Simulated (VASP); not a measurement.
Wanted: the native input for a VASP 6.6.1 run.

| Quantity | Value |
| --- | --- |
| Task | single point |
| Functional | r2SCAN |
| Potentials or basis | VASP PAW PBE potentials, release 64 (Si, O) |
| Cutoff | 520 eV |
| k mesh | 6 × 6 × 6 |
| Occupations | gaussian, width 0.02 eV |
| Spin | no spin polarisation |
| Dipole correction | no |
| Further INCAR settings | ALGO = Normal; EDIFF = 1e-07; NBANDS = 25 |

The system is SiO2.

```
CELL_PARAMETERS angstrom
-2.34402 2.34402 3.63747
2.34402 -2.34402 3.63747
2.34402 2.34402 -3.63747
ATOMIC_POSITIONS crystal
Si 0.00000 0.00000 0.00000
Si 0.75000 0.25000 0.50000
O 0.37500 0.25924 0.38424
O 0.00924 0.62500 0.88424
O 0.74076 0.12500 0.11576
O 0.87500 0.99076 0.61576
```

These files were run (other wordings do the same):

POSCAR

```
SiO2
1.0
   -2.3440162006      2.3440162006      3.6374661755
    2.3440162006     -2.3440162006      3.6374661755
    2.3440162006      2.3440162006     -3.6374661755
Si O
2 4
Direct
    0.0000000000      0.0000000000      0.0000000000
    0.7500000000      0.2500000000      0.5000000000
    0.3750000000      0.2592371592      0.3842371592
    1.0092371592      0.6250000000      0.8842371592
    0.7407628408      0.1250000000      0.1157628408
    0.8750000000     -0.0092371592      0.6157628408
```

INCAR.step1

```
  PREC = Accurate
  ENCUT = 520
  ISMEAR = 0
  SIGMA = 0.02
  LREAL = False
  LASPH = True
  NELM = 80
  NBANDS = 25
  GGA = PE
  ALGO = Normal
  EDIFF = 1E-4
  LWAVE = True
  LCHARG = False
```

INCAR.step2

```
  PREC = Accurate
  ENCUT = 520
  EDIFF = 1E-7
  ISMEAR = 0
  SIGMA = 0.02
  LREAL = False
  LASPH = True
  NELM = 80
  ALGO = Normal
  ISIF = 2
  LWAVE = False
  LCHARG = False
  METAGGA = R2SCAN
  LMIXTAU = True
  NBANDS = 25
  ISTART = 1
```

KPOINTS

```
regular mesh
0
Gamma
  6 6 6
```

Potentials or basis: VASP PAW PBE potentials, release 64 (Si, O).

Launch:

```bash
$ cat potpaw_PBE.64/Si/POTCAR potpaw_PBE.64/O/POTCAR > POTCAR
$ cp INCAR.step1 INCAR
$ mpirun -np 1 vasp_std > vasp.out
$ cp INCAR.step2 INCAR
$ mpirun -np 1 vasp_std > vasp.out
```

It gave:

```
Pressure               : 3.3 GPa
Largest force          : 0.009 eV/Å
Band gap on the k mesh : 7.00 eV
```

Caveat: the cell stands under pressure; the PAW data sets were made with another functional, which shifts forces and pressure a little.

Wall time 2.9 min on 1 thread of Intel(R) Xeon(R) Platinum 8488C (Sapphire Rapids), on a shared host, peak memory 0.26 GiB.
